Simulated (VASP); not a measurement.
Input of a VASP 6.6.1 run:

The input INCAR:

```
SYSTEM = MnSi
PREC = Accurate ; ENCUT = 500
EDIFF = 1E-6 ; ISMEAR = 0
SIGMA = 0.1 ; LREAL = .False.
LASPH = .True. ; NELM = 120
ALGO = Normal ; ISIF = 2
LWAVE = .False. ; LCHARG = .True.
GGA = PE ; LELF = .True.
LVHAR = .True. ; NBANDS = 44
GGA_COMPAT = .False.
```

File KPOINTS:

```
Automatic mesh
0
Gamma
  6 6 14
  0 0 0
```

File POSCAR:

```
MnSi
1.0
    6.6994692722      0.0000000000      0.0000382553
   -3.3497346360      5.8019105817     -0.0000302420
   -3.3497207032      1.9339655198      2.5219649299
Mn Si
4 4
Direct
    0.1349277025      0.6308775366      0.3679355252
    0.8638863352      0.8650773597      0.3679284483
    0.3691239098      0.1361225437      0.3679313771
    0.6384724920      0.3615179098      0.9154333534
    0.8429999379      0.3501413511      0.6509644224
    0.1581024708      0.1570002304      0.6509620227
    0.6498560126      0.8418889170      0.6509644888
    0.3426311392      0.6573741517      0.0278803621
```

Potentials or basis: VASP PAW PBE potentials, release 64 (Mn_pv, Si).

Run with:

```console
$ cat potpaw_PBE.64/Mn_pv/POTCAR potpaw_PBE.64/Si/POTCAR > POTCAR
$ mpirun -np 1 vasp_std > vasp.out
```

Predict the largest force.

0.012 eV/Å.

What does it give for the pressure?

-12.9 GPa.

Estimate the band gap on the k mesh.

zero (bands 34 and 35 overlap by 0.45 eV).

Stress tensor (GPa, compression positive):
```
-19.34   0.00   0.00
  0.00 -19.34   0.00
  0.00   0.00  -0.05
```

Caveat: the cell stands under tension; the run has no spin polarisation. Spin polarisation is off, so any magnetic state and its effect on volume and gap are missing.

Timing: the PBE single point behind this (8 atoms in its input) took 22 min on one MPI rank of AMD EPYC 9R45 (Zen 5). The host was shared with other jobs.
